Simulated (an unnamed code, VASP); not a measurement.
Hf2Ti2Ge3: VASP beside the unnamed code

```xyz
7
Lattice="5.2328 0.0000 0.0000 0.0000 5.2328 0.0000 0.0000 0.0000 7.2584" Properties=species:S:1:pos:R:3 pbc="T T T"
Hf    0.0000    0.0000    3.6292
Hf    2.6164    2.6164    3.6292
Ti    0.0000    2.6164    3.6292
Ti    2.6164    0.0000    3.6292
Ge    0.0000    0.0000    1.1451
Ge    0.0000    0.0000    6.1133
Ge    2.6164    2.6164    0.0000
```

Alike in both runs: functional PBE; k mesh 4 × 4 × 3; occupations gaussian, width 0.2 eV; no spin polarisation.

The unnamed code relaxed the structure, and its values are those at the end. VASP's run is a single point on that final structure, the one shown.

|  | VASP | unnamed code |
| --- | --- | --- |
| version | VASP 6.6.1 | unnamed code |
| potentials or method | VASP PAW PBE potentials, release 64 (Hf_pv, Ti_sv, Ge_d) | scalar-relativistic, plane waves, PAW |
| plane-wave cutoff (eV) | 620 | 420 |
| valence electrons in the cell | 86 | 118 |

```tsv
	VASP	unnamed code	unnamed code less VASP
gap on the k mesh at the Fermi level (eV)	none	none	-
pressure (GPa)	0.3	0.4	+0.12
```

A gap of «none» marks a metal or a gap that the smearing closes. VASP's potentials hold 86 valence electrons a cell and the unnamed code's 118, so a difference there can come from the potentials and not from the codes.

Spin-orbit coupling is off throughout.

Run times:

|  | VASP | unnamed code |
| --- | --- | --- |
| wall time | not given | 58 s |
| run on | 4 cores (one MPI rank each) | 1 thread |
| processor | AMD EPYC 9R14 (Zen 4) | Intel Xeon Platinum 8488C (Sapphire Rapids) |
| launch command | `mpirun -np 4 vasp_std > vasp.out` | `dft run input.yaml --threads 1 --pin off --max-ram 2560MiB --backend cpu --events-out ev --progress --plain --runs-dir out` |

Each time is that of a single run on a shared host, so it is rough. The unnamed code's time covers its whole relaxation, of 8 steps. The unnamed code was a development build. These times show the scale of the cost.
